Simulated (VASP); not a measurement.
# Al (Fd-3m) in VASP: single point with LDA

Aim: the single point of Al with LDA.

All numbers are computed with VASP 6.6.1; they aren't measurements. Logs are shortened: lines on timing, memory, paths and dates and some standing lists are left out, and cuts for length are marked.

### 1 The cell of the first run

It takes space group Fd-3m (No. 227, cubic). The conventional cell has a = 7.712 Å, b = 7.712 Å, c = 7.712 Å, α = 90.00°, β = 90.00°, γ = 90.00°. Within 3.6 Å of Al (site symmetry -3m) lie 6 Al at 2.73 Å.

This isn't the form of Al at room conditions, which is fcc.

### 2 Single point, LDA

Contents of INCAR:

```
PREC = Accurate ; ENCUT = 500
EDIFF = 1E-6 ; ISMEAR = 1
SIGMA = 0.05 ; LREAL = False
LASPH = True ; NELM = 120
ALGO = Normal ; ISIF = 2
LWAVE = False ; LCHARG = False
GGA = CA ; NBANDS = 14
GGA_COMPAT = False
```

Contents of KPOINTS:

```
Automatic mesh
0
Gamma
  5 5 5
```

Contents of POSCAR:

```
Al
1.0
    0.0000000000      3.8561650000      3.8561650000
    3.8561650000      0.0000000000      3.8561650000
    3.8561650000      3.8561650000      0.0000000000
Al
4
Direct
    0.1250000000      0.1250000000      0.1250000000
    0.6250000000      0.1250000000      0.1250000000
    0.1250000000      0.6250000000      0.1250000000
    0.1250000000      0.1250000000      0.6250000000
```

Potentials or basis: VASP PAW LDA potentials, release 64 (Al).

Run with:

```console
> cat potpaw_LDA.64/Al/POTCAR > POTCAR
> mpirun -np 1 vasp_std > vasp.out
```

OUTCAR:

```text
PREC = Accurate
   ENCUT = 500
   EDIFF = 1E-6
   ISMEAR = 1
   LREAL = False
   LASPH = True
   NELM = 120
   ISIF = 2
   GGA = CA

 ion  position               nearest neighbor table
   1  0.125  0.125  0.125-   2 2.73   3 2.73   4 2.73   4 2.73   3 2.73   2 2.73
   2  0.625  0.125  0.125-   1 2.73   4 2.73   3 2.73   1 2.73   3 2.73   4 2.73
   3  0.125  0.625  0.125-   1 2.73   4 2.73   1 2.73   2 2.73   4 2.73   2 2.73
   4  0.125  0.125  0.625-   1 2.73   1 2.73   2 2.73   3 2.73   3 2.73   2 2.73

  LATTYP: Found a face centered cubic cell.
 ALAT       =     7.7123300000

  Lattice vectors:

 A1 = (   0.0000000000,   3.8561650000,   3.8561650000)
 A2 = (   3.8561650000,   0.0000000000,   3.8561650000)
 A3 = (   3.8561650000,   3.8561650000,   0.0000000000)

Analysis of symmetry for initial positions (statically):
=====================================================================
 Subroutine PRICEL returns:
 Original cell was already a primitive cell.

 Routine SETGRP: Setting up the symmetry group for a
 face centered cubic supercell.

 Subroutine GETGRP returns: Found 48 space group operations
 (whereof 24 operations were pure point group operations)
 out of a pool of 48 trial point group operations.

The static configuration has the point symmetry T_d .
 The point group associated with its full space group is O_h .

Analysis of symmetry for dynamics (positions and initial velocities):
=====================================================================
 Subroutine PRICEL returns:
 Original cell was already a primitive cell.

 Routine SETGRP: Setting up the symmetry group for a
 face centered cubic supercell.

 Subroutine GETGRP returns: Found 48 space group operations
 (whereof 24 operations were pure point group operations)
 out of a pool of 48 trial point group operations.

The dynamic configuration has the point symmetry T_d .
 The point group associated with its full space group is O_h .

 Subroutine INISYM returns: Found 48 space group operations
 (whereof 24 operations are pure point group operations),
 and found     1 'primitive' translations

----------------------------------------------------------------------------------------

                                     Primitive cell

  volume of cell :     114.6824

  direct lattice vectors                    reciprocal lattice vectors
     0.000000000  3.856165000  3.856165000    -0.129662501  0.129662501  0.129662501
     3.856165000  0.000000000  3.856165000     0.129662501 -0.129662501  0.129662501
     3.856165000  3.856165000  0.000000000     0.129662501  0.129662501 -0.129662501

  length of vectors
     5.453440842  5.453440842  5.453440842     0.224582040  0.224582040  0.224582040

  position of ions in fractional coordinates (direct lattice)
     0.125000000  0.125000000  0.125000000
     0.625000000  0.125000000  0.125000000
     0.125000000  0.625000000  0.125000000
     0.125000000  0.125000000  0.625000000

  ion indices of the primitive-cell ions
   primitive index   ion index
                 1           1
                 2           2
                 3           3
                 4           4

----------------------------------------------------------------------------------------

 KPOINTS: Automatic mesh

Automatic generation of k-mesh.
 Grid dimensions read from file:
 generate k-points for:    5    5    5

 Generating k-lattice:

  Cartesian coordinates                     Fractional coordinates (reciprocal lattice)
    -0.025932500  0.025932500  0.025932500     0.200000000  0.000000000  0.000000000
     0.025932500 -0.025932500  0.025932500     0.000000000  0.200000000  0.000000000
     0.025932500  0.025932500 -0.025932500     0.000000000  0.000000000  0.200000000

  Length of vectors
     0.044916408  0.044916408  0.044916408

  Shift w.r.t. Gamma in fractional coordinates (k-lattice)
     0.000000000  0.000000000  0.000000000

 Subroutine IBZKPT returns following result:
 ===========================================

 Found     10 irreducible k-points:

 Following reciprocal coordinates:
            Coordinates               Weight
  0.000000  0.000000  0.000000      1.000000
  0.200000  0.000000  0.000000      8.000000
  0.400000  0.000000  0.000000      8.000000
  0.200000  0.200000  0.000000      6.000000
  0.400000  0.200000  0.000000     24.000000
 -0.400000  0.200000  0.000000     24.000000
 -0.200000  0.200000  0.000000     12.000000
  0.400000  0.400000  0.000000      6.000000
 -0.400000  0.400000  0.000000     12.000000
 -0.400000  0.400000  0.200000     24.000000
   k-points           NKPTS =     10   k-points in BZ     NKDIM =     10   number of bands    NBANDS=     14
   number of dos      NEDOS =    301   number of ions     NIONS =      4
   total plane-waves  NPLWV =  64000
   dimension x,y,z NGX =    40 NGY =   40 NGZ =   40
   dimension x,y,z NGXF=    80 NGYF=   80 NGZF=   80
   ions per type =               4
   NGX,Y,Z   is equivalent  to a cutoff of  12.19, 12.19, 12.19 a.u.
   NGXF,Y,Z  is equivalent  to a cutoff of  24.39, 24.39, 24.39 a.u.
 SYSTEM =  unknown system
   PREC   = accura    normal or accurate (medium, high low for compatibility)
   ISTART =      0    job   : 0-new  1-cont  2-samecut
   ICHARG =      2    charge: 1-file 2-atom 10-const
   ISPIN  =      1    spin polarized calculation?
   LNONCOLLINEAR =      F non collinear calculations
   LSORBIT =      F    spin-orbit coupling
   LASPH  =      T    aspherical Exc in radial PAW
   ENCUT  =  500.0 eV  36.75 Ry    6.06 a.u.   9.94  9.94  9.94*2*pi/ulx,y,z
   NELM   =    120;   NELMIN=  2; NELMDL= -5     # of ELM steps
   EDIFF  = 0.1E-05   stopping-criterion for ELM
   LREAL  =      F    real-space projection
   EDIFFG = 0.1E-04   stopping-criterion for IOM
   NSW    =      0    number of steps for IOM
   IBRION =     -1    ionic relax: 0-MD 1-quasi-New 2-CG
   NFREE  =      0    steps in history (QN), initial steepest desc. (CG)
   ISIF   =      2    stress and relaxation
   ISYM   =      2    0-nonsym 1-usesym 2-fastsym
   POTIM  = 0.5000    time-step for ionic-motion
   TEBEG  =    0.0;   TEEND  =   0.0 temperature during run
   PSTRESS=    0.0 pullay stress
   NELECT =      12.0000    total number of electrons
   NUPDOWN=      -1.0000    fix difference up-down
   EMIN   =  10.00;   EMAX   =-10.00  energy-range for DOS
   EFERMI =   0.00;   METHOD = LEGACY
   ISMEAR =     1;   SIGMA  =   0.05  broadening in eV -4-tet -1-fermi 0-gaus
   EFERMI_NEDOS =   21; number of points for ismear=-14 and -15
   IALGO  =     38    algorithm
   IMIX   =      4    mixing-type and parameters
     AMIX     =   0.40;   BMIX     =  1.00
     AMIX_MAG =   1.60;   BMIX_MAG =  1.00
  volume/ion in A,a.u.               =      28.67       193.48
  Fermi-wavevector in a.u.,A,eV,Ry     =   0.771441  1.457813  8.097125  0.595122
  Thomas-Fermi vector in A             =   1.872860
   LORBIT       =      0    0 simple, 1 ext, 2 COOP (PROOUT), +10 PAW based schemes
   GGA     = CA    functional components
   LHFCALC =     F    Hartree Fock is set to
   AEXX    =    0.0000 exact exchange contribution
   IVDW    =     0    specifies the selected vdW correction
   LEPSILON=     F    determine dielectric tensor
   LRPA    =     F    only Hartree local field effects (RPA)
 non-spin polarized calculation
 Methfessel and Paxton  Order N= 1 SIGMA  =   0.05
  energy-cutoff  :      500.00
  volume of cell :      114.68
 maximum number of plane-waves:      2934
   NGX = 19   NGY = 19   NGZ = 19

 number of electron      12.0000000 magnetization

 Free energy of the ion-electron system (eV)
  ---------------------------------------------------
  ext. energy  EPLUGINS =         0.00000000
  ---------------------------------------------------
  free energy    TOTEN  =       -13.95461143 eV

  energy without entropy =      -13.95263089  energy(sigma->0) =      -13.95395125

 E-fermi :   2.6196     XC(G=0):  -8.0182

 val. band max:        2.3771656621   @ k =  -0.2000   0.2000   0.0000
 cond. band min:       2.6352143303   @ k =  -0.4000   0.2000   0.0000
 fundamental gap:      0.2580486682
 Fermi energy:         2.6196371813

 k-point     1 :       0.0000    0.0000    0.0000
  band No.  band energies     occupation
      1      -6.0469      2.00000
      2      -1.0973      2.00000
      3       1.2092      2.00000
      4       1.2092      2.00000
      5       1.2092      2.00000
      6       1.6913      2.00000
      7       1.6913      2.00000
      8       1.6913      2.00000
      9       3.9718      0.00000
     10       3.9718      0.00000
     11       4.6766      0.00000
     12       7.2209      0.00000
     13       7.2209      0.00000
     14       7.2209      0.00000

 k-point     2 :       0.2000    0.0000    0.0000
  band No.  band energies     occupation
      1      -5.8199      2.00000
      2      -1.9164      2.00000
      3       0.4454      2.00000
      4       0.7104      2.00000
      5       0.7104      2.00000
      6       2.2145      2.00000
      7       2.2145      2.00000
      8       3.0884     -0.00000
      9       4.0054      0.00000
     10       4.0054      0.00000
     11       5.6011      0.00000
     12       6.8841      0.00000
     13       8.1547      0.00000
     14       8.1547      0.00000
[... 105 lines left out ...]
      1      -4.3940      2.00000
      2      -4.0568      2.00000
      3      -1.1068      2.00000
      4      -0.4577      2.00000
      5       0.9725      2.00000
      6       1.9874      2.00000
      7       4.3094      0.00000
      8       4.3363      0.00000
      9       5.5123      0.00000
     10       5.6002      0.00000
     11       7.2305      0.00000
     12       7.4088      0.00000
     13       8.5512      0.00000
     14       8.9832      0.00000

 k-point    10 :      -0.4000    0.4000    0.2000
  band No.  band energies     occupation
      1      -4.7073      2.00000
      2      -3.6991      2.00000
      3      -1.0920      2.00000
      4      -0.6103      2.00000
      5       1.7874      2.00000
      6       2.1355      2.00000
      7       3.1595     -0.00000
      8       4.0635      0.00000
      9       5.2487      0.00000
     10       5.9629      0.00000
     11       7.2765      0.00000
     12       7.3658      0.00000
     13       8.4760      0.00000
     14       8.4845      0.00000

------------------------ aborting loop because EDIFF is reached ----------------------------------------

  FORCE on cell =-STRESS in cart. coord.  units (eV):
  Direction    XX          YY          ZZ          XY          YZ          ZX
  --------------------------------------------------------------------------------------
  -------------------------------------------------------------------------------------
  Total       -2.0577130     -2.0577130     -2.0577130      0.0000000     -0.0000000      0.0000000
  in kB      -28.7473990    -28.7473990    -28.7473990      0.0000000     -0.0000000      0.0000000
  external PRESSURE =     -28.7473990 kB  Pullay stress =       0.0000000 kB

 VOLUME and BASIS-vectors are now :
 -----------------------------------------------------------------------------
  energy-cutoff  :      500.00
  volume of cell :      114.68
      direct lattice vectors                 reciprocal lattice vectors
     0.000000000  3.856165000  3.856165000    -0.129662501  0.129662501  0.129662501
     3.856165000  0.000000000  3.856165000     0.129662501 -0.129662501  0.129662501
     3.856165000  3.856165000  0.000000000     0.129662501  0.129662501 -0.129662501

 POSITION                                       TOTAL-FORCE (eV/Angst)
 -----------------------------------------------------------------------------------
      0.96404      0.96404      0.96404        -0.000000     -0.000000      0.000000
      0.96404      2.89212      2.89212         0.000000     -0.000000      0.000000
      2.89212      0.96404      2.89212        -0.000000     -0.000000     -0.000000
      2.89212      2.89212      0.96404         0.000000      0.000000     -0.000000
 -----------------------------------------------------------------------------------
    total drift:                               -0.000000     -0.000000      0.000000

  FREE ENERGIE OF THE ION-ELECTRON SYSTEM (eV)
  ---------------------------------------------------
  free  energy   TOTEN  =       -13.9546114339 eV

  energy  without entropy=      -13.9526308852  energy(sigma->0) =      -13.95395125
```

Wall time 19 s (1 thread of Intel Xeon 8259CL, shared host); peak memory 0.18 GiB.

What came out:

```
Free energy            : -13.9546 eV
Pressure               : -2.9 GPa
Band gap on the k mesh : zero (bands 6 and 7 overlap by 0.94 eV)
```

The gap in the log of VASP goes by the Fermi energy; the results here count the filled bands.